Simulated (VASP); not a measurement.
Write the native input for VASP 6.6.1 that does the following.

* Task: single point
* Functional: PBE
* Dispersion: D3(BJ)
* Potentials or basis: VASP PAW PBE potentials, release 64 (Si, Cl, H)
* Cutoff: 400 eV
* k mesh: 2 × 3 × 1
* Occupations: gaussian, width 0.1 eV
* Spin: no spin polarisation
* Dipole correction: yes
* Further INCAR settings: ALGO = Normal; EDIFF = 1e-06; NBANDS = 15; NELMDL = -8

The structure of SiClH3 lies in POSCAR:

```
SiH3Cl
1.0
    9.2964173555      0.0000000000      0.0000000000
    0.0000000000      6.5735597528      0.0000000000
    0.0000000000      0.0000000000     24.7384086777
Si Cl H
1 1 3
Direct
    0.5211243503      0.4992073903      0.5634118770
    0.6257656346      0.7681924322      0.5846820553
    0.4603604700      0.5314456303      0.5082480088
    0.4050830524      0.4609113081      0.6035921218
    0.6307550994      0.3341773844      0.5638765652
```

These files were run (other wordings do the same):

INCAR

```
SYSTEM = SiH3Cl
PREC = Accurate
ENCUT = 400
EDIFF = 1E-6
ISMEAR = 0
SIGMA = 0.1
LREAL = .False.
LASPH = .True.
NELM = 120
ALGO = Normal
ISIF = 2
LWAVE = .False.
LCHARG = .False.
LDIPOL = .True.
IDIPOL = 3
DIPOL = 0.5 0.5 0.565
GGA = PE
IVDW = 12
NBANDS = 15
GGA_COMPAT = .False.
NELMDL = -8
```

KPOINTS

```
regular mesh
0
Gamma
  2 3 1
  0 0 0
```

Potentials or basis: VASP PAW PBE potentials, release 64 (Si, Cl, H).

Run with:

```sh
$ cat potpaw_PBE.64/Si/POTCAR potpaw_PBE.64/Cl/POTCAR potpaw_PBE.64/H/POTCAR > POTCAR
$ mpirun -np 1 vasp_std > vasp.out
```

It gave:

```
Largest force                   : 0.351 eV/Å
Gap between the frontier levels : 6.19 eV
Dispersion energy per atom      : -0.019 eV
```

Wall time 3.6 min on 1 thread of Intel Xeon 8481C, on a shared host, peak memory 0.95 GiB.
